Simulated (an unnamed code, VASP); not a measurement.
One calculation of Zr3Si2, two programs

```
Zr Si
1.0
     4.68183    0.00000    0.00000
    -2.34091    4.05458    0.00000
     0.00000    0.00000    5.49160
Zr Si
3 2
Cartesian
  2.3409 1.3515 3.9291
  0.0000 2.7031 1.5625
  0.0000 0.0000 0.0000
  2.3409 1.3515 1.2204
  0.0000 2.7031 4.2712
```

Change from the starting cell: species swapped into the In2Au3 type (P-3m1, No. 164).

Alike in both runs: task single point; functional PBE; k mesh 6 × 6 × 4; occupations gaussian, width 0.1 eV; collinear spin.

|  | VASP | unnamed code |
| --- | --- | --- |
| version | VASP 6.6.1 | unnamed code |
| potentials or method | VASP PAW PBE potentials, release 64 (Zr_sv, Si), cutoff 520 eV | scalar-relativistic, plane waves, PAW |
| valence electrons in the cell | 44 | 44 |

|  | VASP | unnamed code | unnamed code less VASP |
| --- | --- | --- | --- |
| gap on the k mesh at the Fermi level (eV) | none | none | - |
| pressure (GPa) | 0.3 | 0.2 | -0.02 |
| rms of the force components (eV/Å) | 0.012 | 0.013 | +0.0007 |
| net moment per atom (μB) | 0.00 | 0.00 | 0.000 |

Atom by atom the forces differ by 0.001 eV/Å (rms over components). A gap of «none» marks a metal or a gap that the smearing closes. The functional is the same, so the differences come from potentials, cutoffs and numerics. The unnamed code's warnings: seeded moment not kept.

How long it took:

|  | VASP | unnamed code |
| --- | --- | --- |
| wall time | not given | 42 s |
| run on | 1 core | 1 thread |
| processor | Intel Xeon 8259CL | Intel Xeon at 2.5 GHz (Skylake/Cascade Lake) |
| launch command | `mpirun -np 1 vasp_std > vasp.out` | `dft run input.yaml --threads 1 --pin off --max-ram 2560MiB --backend cpu --events-out ev --progress --plain --runs-dir out` |

Each run was timed once on a host shared with other jobs, which can slow it. A time includes anything else that the run computed. The unnamed code was a development build.
